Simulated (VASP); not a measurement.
Here is a VASP 6.6.1 calculation.

The input INCAR:

```
SYSTEM = Fe
ALGO = Normal
DIPOL = 0.5 0.5 0.500
EDIFF = 1E-6
ENCUT = 520
GGA = PE
IDIPOL = 3
ISIF = 2
ISMEAR = -1
ISPIN = 2
LASPH = .True.
LCHARG = .True.
LDIPOL = .True.
LELF = .True.
LMAXMIX = 4
LORBIT = 11
LREAL = .False.
LVACPOTAV = .True.
LVHAR = .True.
LWAVE = .False.
MAGMOM = 2.5 2.5 2.5 2.5
NBANDS = 28
NELM = 150
PREC = Accurate
SIGMA = 0.1
```

The input KPOINTS:

```
k-points
0
Gamma
  11 11 1
  0 0 0
```

The input POSCAR:

```
Fe
1.0
    4.0041382849      0.0000000000      0.0000000000
   -2.0020691424      3.4676854750      0.0000000000
    0.0000000000      0.0000000000     18.4520000000
Fe
4
Direct
    0.0000000000      0.0000000000      0.4335566899
    0.3333333340      0.6666666660      0.4778522298
    0.6666666670      0.3333333330      0.5221477699
    0.0000000000      0.0000000000      0.5664433101
```

Potentials or basis: VASP PAW PBE potentials, release 64 (Fe).

Command:

```sh
$ cat potpaw_PBE.64/Fe/POTCAR > POTCAR
$ mpirun -np 1 vasp_std > vasp.out
```

(1) What does it give for the largest force?

(2) What does it give for the net moment?

(3) What does it give for the site moments?

Answers

(1) 1.358 eV/Å.

(2) 11.32 μB per cell.

(3) Fe +2.92, +2.55 (each value once) μB.

Timing: the PBE single point behind this (4 atoms in its input) took 5.1 min (wall time) on one MPI rank of AMD EPYC 9R45 (Zen 5). The host was shared, so the time is rough.
